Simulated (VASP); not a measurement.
Set up this calculation in VASP 6.6.1, as the native input.

| Property | Result |
| --- | --- |
| Task | single point |
| Functional | PBEsol |
| Potentials or basis | VASP PAW PBE potentials, release 64 (W_sv, S) |
| Cutoff | 500 eV |
| k mesh | 12 × 12 × 2 |
| Occupations | gaussian, width 0.05 eV |
| Spin | no spin polarisation |
| Dipole correction | no |
| Further INCAR settings | ALGO = Normal; EDIFF = 1e-06; NBANDS = 20 |

The structure of WS2 lies in POSCAR:

```
WS2
1.0
    3.4996760334      0.0000000000      0.0000000000
   -1.7498380167      2.7243221123      0.0000000000
    0.0000000000      0.0000000000     16.9534209708
W S
1 2
Direct
    0.3333333333      0.6666666667      0.0000000000
    0.6666666667      0.3333333333      0.9075761480
    0.6666666667      0.3333333333      0.0924238520
```

This cell differs from its parent crystal: strain +0.1125 x Voigt [1, 0, 0, 0, 0, 0].

One way to write it, as run:

INCAR

```
SYSTEM = WS2
  PREC = Accurate
  ENCUT = 500
  EDIFF = 1E-6
  ISMEAR = 0
  SIGMA = 0.05
  LREAL = .FALSE.
  LASPH = .TRUE.
  NELM = 120
  ALGO = Normal
  ISIF = 2
  LWAVE = .FALSE.
  LCHARG = .FALSE.
  GGA = PS
  NBANDS = 20
  GGA_COMPAT = .FALSE.
```

KPOINTS

```
regular mesh
0
G
  12 12 2
  0 0 0
```

Potentials or basis: VASP PAW PBE potentials, release 64 (W_sv, S).

Run with:

```console
$ cat potpaw_PBE.64/W_sv/POTCAR potpaw_PBE.64/S/POTCAR > POTCAR
$ mpirun -np 1 vasp_std > vasp.out
```

Results of the run:

```yaml
Largest_force: 1.070 eV/Å
Band_gap_on_the_k_mesh: 1.19 eV (least direct gap 1.41 eV)
```

Caveat: the cell differs from its parent crystal (strain +0.1125 x Voigt [1, 0, 0, 0, 0, 0]); there is no dipole correction, which matters where the two faces differ; the PAW data sets were made with another functional, which shifts forces and pressure a little; spin-orbit coupling is left out, which moves the levels of the heavy elements.

Wall time 10 min on 1 thread of Oxide Virtual Turin-like Processor, with other jobs on the host, peak memory 0.39 GiB.
